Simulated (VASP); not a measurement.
# InP (F-43m) in VASP: a series of runs

Runs on InP. Level: LDA. Tasks: single point.

Everything below comes from runs of VASP 6.6.1. Logs are shortened: lines on timing, memory, paths and dates and some standing lists are left out, and cuts for length are marked.

## 1. The cell of the first run

Symmetry: F-43m, No. 216, cubic system. Conventional cell: a = 5.769 Å, b = 5.769 Å, c = 5.769 Å, α = 90.00°, β = 90.00°, γ = 90.00°. Within 3.3 Å of In (site symmetry -43m) lie 4 P at 2.50 Å. Within 3.3 Å of P (site symmetry -43m) lie 4 In at 2.50 Å.

## 2. Single point, LDA (strained cell)

INCAR

```
PREC = Accurate
ENCUT = 500
EDIFF = 1E-6
ISMEAR = 0
SIGMA = 0.02
LREAL = False
LASPH = True
NELM = 120
ALGO = Normal
ISIF = 2
LWAVE = False
LCHARG = False
GGA = CA
NBANDS = 16
GGA_COMPAT = False
```

KPOINTS

```
regular mesh
0
Gamma
  10 10 10
```

POSCAR

```
InP
1.0
    0.0000000000      2.8844689793      2.8844689793
    2.8844689793      0.0000000000      2.8844689793
    2.8844689793      2.8844689793      0.0000000000
In P
1 1
Direct
    0.0000000000      0.0000000000      0.0000000000
    0.2500000000      0.2500000000      0.2500000000
```

Potentials or basis: VASP PAW LDA potentials, release 64 (In_d, P).

Started as:

```bash
cat potpaw_LDA.64/In_d/POTCAR potpaw_LDA.64/P/POTCAR > POTCAR
mpirun -np 1 vasp_std > vasp.out
```

OUTCAR:

```text
PREC = Accurate
   ENCUT = 500
   EDIFF = 1E-6
   ISMEAR = 0
   LREAL = False
   LASPH = True
   NELM = 120
   ISIF = 2
   GGA = CA

 ion  position               nearest neighbor table
   1  0.000  0.000  0.000-   2 2.50   2 2.50   2 2.50   2 2.50
   2  0.250  0.250  0.250-   1 2.50   1 2.50   1 2.50   1 2.50

  LATTYP: Found a face centered cubic cell.
 ALAT       =     5.7689379586

  Lattice vectors:

 A1 = (   0.0000000000,   2.8844689793,   2.8844689793)
 A2 = (   2.8844689793,   0.0000000000,   2.8844689793)
 A3 = (   2.8844689793,   2.8844689793,   0.0000000000)

Analysis of symmetry for initial positions (statically):
=====================================================================
 Subroutine PRICEL returns:
 Original cell was already a primitive cell.

 Routine SETGRP: Setting up the symmetry group for a
 face centered cubic supercell.

 Subroutine GETGRP returns: Found 24 space group operations
 (whereof 24 operations were pure point group operations)
 out of a pool of 48 trial point group operations.

The static configuration has the point symmetry T_d .

Analysis of symmetry for dynamics (positions and initial velocities):
=====================================================================
 Subroutine PRICEL returns:
 Original cell was already a primitive cell.

 Routine SETGRP: Setting up the symmetry group for a
 face centered cubic supercell.

 Subroutine GETGRP returns: Found 24 space group operations
 (whereof 24 operations were pure point group operations)
 out of a pool of 48 trial point group operations.

The dynamic configuration has the point symmetry T_d .

 Subroutine INISYM returns: Found 24 space group operations
 (whereof 24 operations are pure point group operations),
 and found     1 'primitive' translations

----------------------------------------------------------------------------------------

                                     Primitive cell

  volume of cell :      47.9985

  direct lattice vectors                    reciprocal lattice vectors
     0.000000000  2.884468979  2.884468979    -0.173342131  0.173342131  0.173342131
     2.884468979  0.000000000  2.884468979     0.173342131 -0.173342131  0.173342131
     2.884468979  2.884468979  0.000000000     0.173342131  0.173342131 -0.173342131

  length of vectors
     4.079255151  4.079255151  4.079255151     0.300237378  0.300237378  0.300237378

  position of ions in fractional coordinates (direct lattice)
     0.000000000  0.000000000  0.000000000
     0.250000000  0.250000000  0.250000000
[... 72 lines left out ...]
   LNONCOLLINEAR =      F non collinear calculations
   LSORBIT =      F    spin-orbit coupling
   LASPH  =      T    aspherical Exc in radial PAW
   ENCUT  =  500.0 eV  36.75 Ry    6.06 a.u.   7.44  7.44  7.44*2*pi/ulx,y,z
   NELM   =    120;   NELMIN=  2; NELMDL= -5     # of ELM steps
   EDIFF  = 0.1E-05   stopping-criterion for ELM
   LREAL  =      F    real-space projection
   EDIFFG = 0.1E-04   stopping-criterion for IOM
   NSW    =      0    number of steps for IOM
   IBRION =     -1    ionic relax: 0-MD 1-quasi-New 2-CG
   NFREE  =      0    steps in history (QN), initial steepest desc. (CG)
   ISIF   =      2    stress and relaxation
   ISYM   =      2    0-nonsym 1-usesym 2-fastsym
   POTIM  = 0.5000    time-step for ionic-motion
   TEBEG  =    0.0;   TEEND  =   0.0 temperature during run
   PSTRESS=    0.0 pullay stress
   NELECT =      18.0000    total number of electrons
   NUPDOWN=      -1.0000    fix difference up-down
   EMIN   =  10.00;   EMAX   =-10.00  energy-range for DOS
   EFERMI =   0.00;   METHOD = LEGACY
   ISMEAR =     0;   SIGMA  =   0.02  broadening in eV -4-tet -1-fermi 0-gaus
   EFERMI_NEDOS =   21; number of points for ismear=-14 and -15
   IALGO  =     38    algorithm
   IMIX   =      4    mixing-type and parameters
     AMIX     =   0.40;   BMIX     =  1.00
     AMIX_MAG =   1.60;   BMIX_MAG =  1.00
  volume/ion in A,a.u.               =      24.00       161.95
  Fermi-wavevector in a.u.,A,eV,Ry     =   1.180565  2.230944 18.962889  1.393733
  Thomas-Fermi vector in A             =   2.316855
   LORBIT       =      0    0 simple, 1 ext, 2 COOP (PROOUT), +10 PAW based schemes
   GGA     = CA    functional components
   LHFCALC =     F    Hartree Fock is set to
   AEXX    =    0.0000 exact exchange contribution
   IVDW    =     0    specifies the selected vdW correction
   LEPSILON=     F    determine dielectric tensor
   LRPA    =     F    only Hartree local field effects (RPA)
 non-spin polarized calculation
 Gauss-broadening in eV      SIGMA  =   0.02
  energy-cutoff  :      500.00
  volume of cell :       48.00
 maximum number of plane-waves:      1243
 NGX is ok and might be reduce to    30

 number of electron      18.0000005 magnetization

 Free energy of the ion-electron system (eV)
  ---------------------------------------------------
  ext. energy  EPLUGINS =         0.00000000
  ---------------------------------------------------
  free energy    TOTEN  =        -9.66325715 eV

  energy without entropy =       -9.66325715  energy(sigma->0) =       -9.66325715

 E-fermi :   5.6886     XC(G=0):  -9.8172

 val. band max:        5.5480004438   @ k =   0.0000   0.0000   0.0000
 cond. band min:       6.3157060155   @ k =   0.0000   0.0000   0.0000
 fundamental gap:      0.7677055717
 Fermi energy:         5.6886125236

 k-point     1 :       0.0000    0.0000    0.0000
  band No.  band energies     occupation
      1      -8.7484      2.00000
      2      -8.7484      2.00000
      3      -8.7484      2.00000
      4      -8.5680      2.00000
      5      -8.5680      2.00000
      6      -6.3355      2.00000
[... 433 lines left out ...]
      3      -8.6533      2.00000
      4      -8.6124      2.00000
      5      -8.5361      2.00000
      6      -4.5069      2.00000
[... 8 lines left out ...]
     15      16.2261      0.00000
     16      18.4429      0.00000

 [... further k-points ...]
[... 5 lines left out ...]
  --------------------------------------------------------------------------------------
  -------------------------------------------------------------------------------------
  Total        0.6920368      0.6920368      0.6920368      0.0000000      0.0000000      0.0000000
  in kB       23.1000093     23.1000093     23.1000093      0.0000000      0.0000000      0.0000000
  external PRESSURE =      23.1000093 kB  Pullay stress =       0.0000000 kB

 VOLUME and BASIS-vectors are now :
 -----------------------------------------------------------------------------
  energy-cutoff  :      500.00
  volume of cell :       48.00
      direct lattice vectors                 reciprocal lattice vectors
     0.000000000  2.884468979  2.884468979    -0.173342131  0.173342131  0.173342131
     2.884468979  0.000000000  2.884468979     0.173342131 -0.173342131  0.173342131
     2.884468979  2.884468979  0.000000000     0.173342131  0.173342131 -0.173342131

 POSITION                                       TOTAL-FORCE (eV/Angst)
 -----------------------------------------------------------------------------------
      0.00000      0.00000      0.00000        -0.000000     -0.000000     -0.000000
      1.44223      1.44223      1.44223         0.000000      0.000000      0.000000
 -----------------------------------------------------------------------------------
    total drift:                               -0.000000     -0.000000     -0.000000

  FREE ENERGIE OF THE ION-ELECTRON SYSTEM (eV)
  ---------------------------------------------------
  free  energy   TOTEN  =        -9.6632571507 eV

  energy  without entropy=       -9.6632571507  energy(sigma->0) =       -9.66325715
```

OSZICAR:

```text
N       E                     dE             d eps       ncg     rms          rms(c)
DAV:   1     0.113250128416E+03    0.11325E+03   -0.82312E+03  1504   0.124E+03
DAV:   2    -0.250765369121E+01   -0.11576E+03   -0.11046E+03  1704   0.305E+02
DAV:   3    -0.991368377883E+01   -0.74060E+01   -0.73725E+01  1880   0.750E+01
DAV:   4    -0.101147736655E+02   -0.20109E+00   -0.20100E+00  2016   0.133E+01
DAV:   5    -0.101238936522E+02   -0.91200E-02   -0.91197E-02  2144   0.239E+00    0.628E+00
DAV:   6    -0.971584096435E+01    0.40805E+00   -0.59252E-01  2408   0.133E+01    0.373E+00
DAV:   7    -0.966869244559E+01    0.47149E-01   -0.15202E-01  2224   0.330E+00    0.122E+00
DAV:   8    -0.966345747275E+01    0.52350E-02   -0.14760E-02  1880   0.141E+00    0.429E-01
DAV:   9    -0.966323432820E+01    0.22314E-03   -0.10610E-03  2080   0.328E-01    0.204E-01
DAV:  10    -0.966325775133E+01   -0.23423E-04   -0.17413E-04  2288   0.209E-01    0.109E-01
DAV:  11    -0.966325956338E+01   -0.18121E-05   -0.43053E-05  2344   0.103E-01    0.660E-02
DAV:  12    -0.966325713664E+01    0.24267E-05   -0.55547E-06  1840   0.164E-02    0.113E-02
DAV:  13    -0.966325715071E+01   -0.14072E-07   -0.53824E-07  1064   0.428E-03
   1 F= -.96632572E+01 E0= -.96632572E+01  d E =-.115504E-25
```

Run time: 40 s. Hardware: 1 thread of Intel Xeon 8481C, shared host; peak memory 0.17 GiB.

Results:

* Free energy: -9.6633 eV
* Pressure: 2.3 GPa
* Band gap on the k mesh: 0.77 eV

Caveat: the cell differs from its parent crystal (strained cell); semilocal functionals underestimate gaps, and a narrow one can read as zero; spin-orbit coupling is left out, which moves the levels of the heavy elements.

## 3. Single point, LDA

INCAR

```
SYSTEM = InP
ALGO     = Normal         ! electronic algorithm
EDIFF    = 1E-6           ! SCF threshold, eV
ENCUT    = 500            ! plane-wave cutoff, eV
GGA_COMPAT= .FALSE.      
ISIF     = 2              ! what is computed and relaxed
ISMEAR   = 0              ! smearing method
LASPH    = .TRUE.         ! aspherical terms in the spheres
LCHARG   = .FALSE.        ! write CHGCAR
LREAL    = .FALSE.        ! projectors in reciprocal space
LWAVE    = .FALSE.        ! write WAVECAR
NBANDS   = 16             ! bands
NELM     = 120            ! most SCF steps
PREC     = Accurate       ! precision mode
SIGMA    = 0.01           ! smearing width, eV
```

KPOINTS

```
k-points
0
G
  10 10 10
  0 0 0
```

POSCAR is that of step 2.

Potentials or basis: VASP PAW LDA potentials, release 64 (In_d, P).

Started as:

```bash
cat potpaw_LDA.64/In_d/POTCAR potpaw_LDA.64/P/POTCAR > POTCAR
mpirun -np 1 vasp_std > vasp.out
```

Run time: 32 s. Hardware: 1 thread of Intel Xeon 8481C, shared host; peak memory 0.17 GiB.

The run converged. Its results:

* Free energy: -9.6633 eV
* Pressure: 2.3 GPa
* Band gap on the k mesh: 0.77 eV

Levels at points of the mesh, in eV from the valence-band top:
```
           k point  band 6  band 7  band 8  band 9  band 10  band 11  band 12  band 13
(0.00, 0.00, 0.00)  -11.88    0.00    0.00    0.00     0.77     3.96     3.96     3.96
(0.50, 0.00, 0.00)   -9.97   -6.09   -1.06   -1.06     1.44     4.71     4.71     6.98
(0.50, 0.50, 0.00)   -9.24   -6.07   -2.53   -2.53     1.52     2.12     9.30     9.75
```

Caveat: semilocal functionals underestimate gaps, and a narrow one can read as zero; spin-orbit coupling is left out, which moves the levels of the heavy elements.
